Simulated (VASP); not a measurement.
WSe2: single point with PBEsol+D4

The system is WSe2, a slab with vacuum.

```
Se W
1.0
     3.21767    0.00000    0.00000
    -1.60884    2.78658    0.00000
     0.00000    0.00000   24.76000
Se W
2 1
Cartesian
  1.6088 0.9289 7.3136
  1.6088 0.9289 10.6944
  0.0000 1.8577 9.0041
```

```json
{"Program": "VASP 6.6.1", "Task": "single point", "Functional": "PBEsol", "Dispersion": "D4", "Potentials or basis": "VASP PAW PBE potentials, release 64 (Se, W_sv)", "Cutoff": "400 eV", "k mesh": "12 × 12 × 1", "Occupations": "gaussian, width 0.04 eV", "Spin": "no spin polarisation", "Dipole correction": "yes", "Further INCAR settings": "ALGO = Normal; EDIFF = 1e-06; NBANDS = 20; NELMDL = -8"}
```

| Item | Value |
| --- | --- |
| Largest force | 0.067 eV/Å |
| Band gap on the k mesh | 1.61 eV (least direct gap 1.92 eV) |
| Dispersion energy per atom | -0.198 eV |

Forces on the atoms (eV/Å):
```
Se   0.000  0.000 -0.067
Se   0.000  0.000  0.067
W    0.000  0.000  0.000
```

Levels at points of the mesh, in eV from the valence-band top:
```csv
k point,band 9,band 10,band 11,band 12,band 13,band 14,band 15,band 16,band 17,band 18
"(0.00, 0.00, 0.00)",-2.23,-2.23,-1.03,-1.03,-0.61,3.22,3.22,3.38,3.38,4.44
"(0.50, 0.00, 0.00)",-4.32,-2.95,-2.33,-1.08,-0.70,2.76,2.93,3.79,4.61,4.65
```

It took 2 min on 1 thread of AMD EPYC 7R43 64-Core Processor (Zen 3), with other jobs on the host, peak memory 0.26 GiB.

Caveat: the PAW data sets were made with another functional, which shifts forces and pressure a little; spin-orbit coupling is left out, which moves the levels of the heavy elements.
